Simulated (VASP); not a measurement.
# Si5N (P6/mmm) in VASP: a series of runs, part 2 of 2

VASP 6.6.1. The steps go on from the part before.

## (3) Single point, PBE

This run uses another cell than the first one, of 13.87 Å³/atom.

Contents of INCAR:

```
PREC = Accurate ; ENCUT = 600
EDIFF = 1E-6 ; ISMEAR = 0
SIGMA = 0.2 ; LREAL = F
LASPH = T ; NELM = 120
ALGO = Normal ; ISIF = 2
LWAVE = F ; LCHARG = F
GGA = PE ; NBANDS = 22
GGA_COMPAT = F
```

Contents of KPOINTS:

```
Automatic mesh
0
Gamma
  5 5 3
```

Contents of POSCAR:

```
Si5N
1.0
    4.1060830247     -0.0000000029      0.0000000000
   -2.0530415098      3.5559722108      0.0000000000
    0.0000000000      0.0000000000      5.7014064364
Si N
5 1
Direct
    0.3333333333      0.6666666667      0.2216968201
    0.6666666667      0.3333333333      0.2216968201
    0.6666666667      0.3333333333      0.7783031799
    0.3333333333      0.6666666667      0.7783031799
    0.0000000000      0.0000000000      0.5000000000
    0.0000000000      0.0000000000      0.0000000000
```

Potentials or basis: VASP PAW PBE potentials, release 64 (Si, N).

Started as:

```console
cat potpaw_PBE.64/Si/POTCAR potpaw_PBE.64/N/POTCAR > POTCAR
mpirun -np 1 vasp_std > vasp.out
```

OUTCAR:

```text
PREC = Accurate
   ENCUT = 600
   EDIFF = 1E-6
   ISMEAR = 0
   LREAL = F
   LASPH = T
   NELM = 120
   ISIF = 2
   GGA = PE

 ion  position               nearest neighbor table
   1  0.333  0.667  0.222-   2 2.37   2 2.37   2 2.37   4 2.53   5 2.85   5 2.85   5 2.85
   2  0.667  0.333  0.222-   1 2.37   1 2.37   1 2.37   3 2.53   5 2.85   5 2.85   5 2.85
   3  0.667  0.333  0.778-   4 2.37   4 2.37   4 2.37   2 2.53   5 2.85   5 2.85   5 2.85
   4  0.333  0.667  0.778-   3 2.37   3 2.37   3 2.37   1 2.53   5 2.85   5 2.85   5 2.85
   5  0.000  0.000  0.500-   1 2.85   2 2.85   3 2.85   4 2.85   1 2.85   4 2.85   2 2.85   3 2.85
                             2 2.85   3 2.85   1 2.85   4 2.85
   6  0.000  0.000  0.000-

  LATTYP: Found a hexagonal cell.
 ALAT       =     4.1060830247
 C/A-ratio  =     1.3885268277

  Lattice vectors:

 A1 = (   4.1060830247,  -0.0000000029,   0.0000000000)
 A2 = (  -2.0530415098,   3.5559722108,   0.0000000000)
 A3 = (   0.0000000000,   0.0000000000,   5.7014064364)

Analysis of symmetry for initial positions (statically):
=====================================================================
 Subroutine PRICEL returns:
 Original cell was already a primitive cell.

 Routine SETGRP: Setting up the symmetry group for a
 hexagonal supercell.

 Subroutine GETGRP returns: Found 24 space group operations
 (whereof 24 operations were pure point group operations)
 out of a pool of 24 trial point group operations.

The static configuration has the point symmetry D_6h.

Analysis of symmetry for dynamics (positions and initial velocities):
=====================================================================
 Subroutine PRICEL returns:
 Original cell was already a primitive cell.

 Routine SETGRP: Setting up the symmetry group for a
 hexagonal supercell.

 Subroutine GETGRP returns: Found 24 space group operations
 (whereof 24 operations were pure point group operations)
 out of a pool of 24 trial point group operations.

The dynamic configuration has the point symmetry D_6h.

 Subroutine INISYM returns: Found 24 space group operations
 (whereof 24 operations are pure point group operations),
 and found     1 'primitive' translations

----------------------------------------------------------------------------------------

                                     Primitive cell

  volume of cell :      83.2469

  direct lattice vectors                    reciprocal lattice vectors
     4.106083025 -0.000000003  0.000000000     0.243541106  0.140608523  0.000000000
    -2.053041510  3.555972211  0.000000000     0.000000000  0.281217046  0.000000000
     0.000000000  0.000000000  5.701406436     0.000000000  0.000000000  0.175395319

  length of vectors
     4.106083025  4.106083025  5.701406436     0.281217046  0.281217046  0.175395319

  position of ions in fractional coordinates (direct lattice)
     0.333333333  0.666666667  0.221696820
     0.666666667  0.333333333  0.221696820
     0.666666667  0.333333333  0.778303180
     0.333333333  0.666666667  0.778303180
     0.000000000  0.000000000  0.500000000
     0.000000000  0.000000000  0.000000000

[... 35 lines left out ...]
 Following reciprocal coordinates:
            Coordinates               Weight
  0.000000  0.000000  0.000000      1.000000
  0.200000  0.000000  0.000000      6.000000
  0.400000  0.000000  0.000000      6.000000
  0.200000  0.200000  0.000000      6.000000
  0.400000  0.200000  0.000000      6.000000
  0.000000  0.000000  0.333333      2.000000
  0.200000  0.000000  0.333333     12.000000
  0.400000  0.000000  0.333333     12.000000
  0.200000  0.200000  0.333333     12.000000
  0.400000  0.200000  0.333333     12.000000
   k-points           NKPTS =     10   k-points in BZ     NKDIM =     10   number of bands    NBANDS=     22
   number of dos      NEDOS =    301   number of ions     NIONS =      6
   total plane-waves  NPLWV =  62208
   dimension x,y,z NGX =    36 NGY =   36 NGZ =   48
   dimension x,y,z NGXF=    72 NGYF=   72 NGZF=   96
   ions per type =               5   1
   NGX,Y,Z   is equivalent  to a cutoff of  14.58, 14.58, 14.00 a.u.
   NGXF,Y,Z  is equivalent  to a cutoff of  29.15, 29.15, 27.99 a.u.
 SYSTEM =  unknown system
   PREC   = accura    normal or accurate (medium, high low for compatibility)
   ISTART =      0    job   : 0-new  1-cont  2-samecut
   ICHARG =      2    charge: 1-file 2-atom 10-const
   ISPIN  =      1    spin polarized calculation?
   LNONCOLLINEAR =      F non collinear calculations
   LSORBIT =      F    spin-orbit coupling
   LASPH  =      T    aspherical Exc in radial PAW
   ENCUT  =  600.0 eV  44.10 Ry    6.64 a.u.   8.20  8.20 11.39*2*pi/ulx,y,z
   NELM   =    120;   NELMIN=  2; NELMDL= -5     # of ELM steps
   EDIFF  = 0.1E-05   stopping-criterion for ELM
   LREAL  =      F    real-space projection
   EDIFFG = 0.1E-04   stopping-criterion for IOM
   NSW    =      0    number of steps for IOM
   IBRION =     -1    ionic relax: 0-MD 1-quasi-New 2-CG
   NFREE  =      0    steps in history (QN), initial steepest desc. (CG)
   ISIF   =      2    stress and relaxation
   ISYM   =      2    0-nonsym 1-usesym 2-fastsym
   POTIM  = 0.5000    time-step for ionic-motion
   TEBEG  =    0.0;   TEEND  =   0.0 temperature during run
   PSTRESS=    0.0 pullay stress
   NELECT =      25.0000    total number of electrons
   NUPDOWN=      -1.0000    fix difference up-down
   EMIN   =  10.00;   EMAX   =-10.00  energy-range for DOS
   EFERMI =   0.00;   METHOD = LEGACY
   ISMEAR =     0;   SIGMA  =   0.20  broadening in eV -4-tet -1-fermi 0-gaus
   EFERMI_NEDOS =   21; number of points for ismear=-14 and -15
   IALGO  =     38    algorithm
   IMIX   =      4    mixing-type and parameters
     AMIX     =   0.40;   BMIX     =  1.00
     AMIX_MAG =   1.60;   BMIX_MAG =  1.00
  volume/ion in A,a.u.               =      13.87        93.63
  Fermi-wavevector in a.u.,A,eV,Ry     =   1.096307  2.071720 16.352689  1.201889
  Thomas-Fermi vector in A             =   2.232646
   LORBIT       =      0    0 simple, 1 ext, 2 COOP (PROOUT), +10 PAW based schemes
   GGA     = PE    functional components
   LHFCALC =     F    Hartree Fock is set to
   AEXX    =    0.0000 exact exchange contribution
   IVDW    =     0    specifies the selected vdW correction
   LEPSILON=     F    determine dielectric tensor
   LRPA    =     F    only Hartree local field effects (RPA)
 non-spin polarized calculation
 Gauss-broadening in eV      SIGMA  =   0.20
  energy-cutoff  :      600.00
  volume of cell :       83.25
 maximum number of plane-waves:      2798
 NGX is ok and might be reduce to    36

 number of electron      25.0000000 magnetization

 Free energy of the ion-electron system (eV)
  ---------------------------------------------------
  ext. energy  EPLUGINS =         0.00000000
  ---------------------------------------------------
  free energy    TOTEN  =       -29.40982583 eV

  energy without entropy =      -29.32133443  energy(sigma->0) =      -29.36558013

 E-fermi :   8.8267     XC(G=0): -11.0825

 val. band max:        8.7792149927   @ k =   0.0000   0.0000   0.0000
 cond. band min:       8.8511720552   @ k =   0.4000   0.2000   0.0000
 fundamental gap:      0.0719570626
 Fermi energy:         8.8266780169

 k-point     1 :       0.0000    0.0000    0.0000
  band No.  band energies     occupation
      1      -6.3777      2.00000
      2      -2.3273      2.00000
      3      -1.3936      2.00000
      4       1.8746      2.00000
      5       5.1820      2.00000
      6       5.1820      2.00000
[... 239 lines left out ...]
     21      15.8760      0.00000
     22      16.5552      0.00000

------------------------ aborting loop because EDIFF is reached ----------------------------------------

  FORCE on cell =-STRESS in cart. coord.  units (eV):
  Direction    XX          YY          ZZ          XY          YZ          ZX
  --------------------------------------------------------------------------------------
  -------------------------------------------------------------------------------------
  Total        0.2190621      0.2190621     -0.2657917      0.0000000      0.0000000      0.0000000
  in kB        4.2160885      4.2160885     -5.1154517      0.0000000      0.0000000      0.0000000
  external PRESSURE =       1.1055751 kB  Pullay stress =       0.0000000 kB

 VOLUME and BASIS-vectors are now :
 -----------------------------------------------------------------------------
  energy-cutoff  :      600.00
  volume of cell :       83.25
      direct lattice vectors                 reciprocal lattice vectors
     4.106083025 -0.000000003  0.000000000     0.243541106  0.140608523  0.000000000
    -2.053041510  3.555972211  0.000000000     0.000000000  0.281217046  0.000000000
     0.000000000  0.000000000  5.701406436     0.000000000  0.000000000  0.175395319

 POSITION                                       TOTAL-FORCE (eV/Angst)
 -----------------------------------------------------------------------------------
      0.00000      2.37065      1.26398        -0.000000     -0.000000     -0.008701
      2.05304      1.18532      1.26398        -0.000000     -0.000000     -0.008701
      2.05304      1.18532      4.43742         0.000000     -0.000000      0.008701
      0.00000      2.37065      4.43742         0.000000      0.000000      0.008701
      0.00000      0.00000      2.85070        -0.000000      0.000000      0.000000
      0.00000      0.00000      0.00000        -0.000000      0.000000      0.000000
 -----------------------------------------------------------------------------------
    total drift:                                0.000000      0.000000     -0.000000

  FREE ENERGIE OF THE ION-ELECTRON SYSTEM (eV)
  ---------------------------------------------------
  free  energy   TOTEN  =       -29.4098258253 eV

  energy  without entropy=      -29.3213344335  energy(sigma->0) =      -29.36558013
```

It took 27 s on 1 thread of Intel Xeon 8481C, shared host; peak memory 0.23 GiB.

Results:

- Free energy: -29.4098 eV
- Pressure: 0.1 GPa
- Largest force: 0.009 eV/Å
- Band gap on the k mesh: zero (an odd number of electrons rules out a gap without spin polarisation)

Forces on the atoms (eV/Å):
```
Si   0.000  0.000 -0.009
Si   0.000  0.000 -0.009
Si   0.000  0.000  0.009
Si   0.000  0.000  0.009
Si   0.000  0.000  0.000
N    0.000  0.000  0.000
```

Levels at points of the mesh, in eV from the Fermi level:
| k point | band 8 | band 9 | band 10 | band 11 | band 12 | band 13 | band 14 | band 15 | band 16 | band 17 |
| --- | --- | --- | --- | --- | --- | --- | --- | --- | --- | --- |
| (0.00, 0.00, 0.00) | -3.36 | -2.76 | -1.08 | -0.98 | -0.98 | -0.18 | -0.18 | -0.05 | 1.41 | 2.02 |

Caveat: the k points lie up to 0.37 Å⁻¹ apart, too coarse for converged energies and pressures of a metal; an odd number of electrons without spin polarisation forces a metal; a magnetic or distorted state may lie lower.

The gap in the log of VASP goes by the Fermi energy; the results here count the filled bands.